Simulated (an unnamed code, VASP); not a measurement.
# Two plane-wave programs on SiGe

File INCAR:

```
SYSTEM = SiGe
PREC = Accurate
ENCUT = 410
EDIFF = 1E-6
ISMEAR = 0
SIGMA = 0.1
LREAL = .False.
LASPH = .True.
NELM = 120
ALGO = Normal
ISIF = 2
LWAVE = .False.
LCHARG = .False.
LDIPOL = .True.
IDIPOL = 3
DIPOL = 0.5 0.5 0.374
GGA = PE
IVDW = 12
NBANDS = 26
GGA_COMPAT = .False.
NELMDL = -8
```

File KPOINTS:

```
regular mesh
0
Gamma
  9 9 1
  0 0 0
```

POSCAR

```
SiGe
1.0
    3.9206517267      0.0000000000      0.0000000000
   -1.9603258633      3.3953839947      0.0000000000
    0.0000000000      0.0000000000     18.6760188438
Si Ge
2 2
Direct
    0.3333333333      0.6666666667      0.2724354406
    0.3333333333      1.1666666667      0.5073896596
    0.6666666667      0.3333333333      0.2409507100
    0.6666666667      0.8333333333      0.4759049290
```

Input for the unnamed code:

```yaml
crystal:
  lattice:
    - [3.9206517267, 0.0, 0.0]
    - [-1.9603258633, 3.3953839947, 0.0]
    - [0.0, 0.0, 18.6760188438]
  atoms:
    - { symbol: Si, position: [0.3333333333, 0.6666666667, 0.2724354406] }
    - { symbol: Ge, position: [0.6666666667, 0.3333333333, 0.24095071] }
    - { symbol: Si, position: [0.3333333333, 1.1666666667, 0.5073896596] }
    - { symbol: Ge, position: [0.6666666667, 0.8333333333, 0.475904929] }
basis:
  ecutwfc: 420
kpoints:
  mp_grid: { grid: [9, 9, 1] }
hamiltonian:
  xc: pbe
  pseudopotentials: { kind: paw, paw: { folder: soft_1 } }
  dispersion: d3bj
scf:
  occupations: { method: gaussian, width: 0.1 }
output:
  forces: true
  eigenvalues: true
efield:
  axis: 3
  dipole_correction: true
  ramp_width: 0.04
```

Alike in both runs: task single point; functional PBE; dispersion D3(BJ); k mesh 9 × 9 × 1; occupations gaussian, width 0.1 eV; no spin polarisation.

|  | VASP | unnamed code |
| --- | --- | --- |
| version | VASP 6.6.1 | unnamed code |
| potentials or method | VASP PAW PBE potentials, release 64 (Si, Ge_d), cutoff 410 eV | scalar-relativistic, plane waves, PAW |
| valence electrons in the cell | 36 | 36 |

The unnamed code gave:

```
gap on the k mesh at the Fermi level (eV) : 0.20
least direct gap on the mesh (eV)         : 0.20
rms of the force components (eV/Å)        : 0.088
```

**Question.** Which values does VASP return?

**Answer.** gap on the k mesh at the Fermi level (eV): 0.20; least direct gap on the mesh (eV): 0.20; rms of the force components (eV/Å): 0.085.

How long it took:

|  | unnamed code | VASP |
| --- | --- | --- |
| wall time | 12 s | not given |
| run on | 1 thread | 1 core |
| processor | Arm Neoverse V2 | Intel Xeon 6975P-C (Granite Rapids) |
| launch command | `dft run input.yaml --threads 1 --pin off --max-ram 3072MiB --backend cpu --events-out ev --progress --plain --runs-dir out` | `mpirun -np 1 vasp_std > vasp.out` |

Each run was timed once on a host shared with other jobs, which can slow it. A run may also have computed things that aren't shown. The unnamed code was a development build. These times show the scale of the cost.
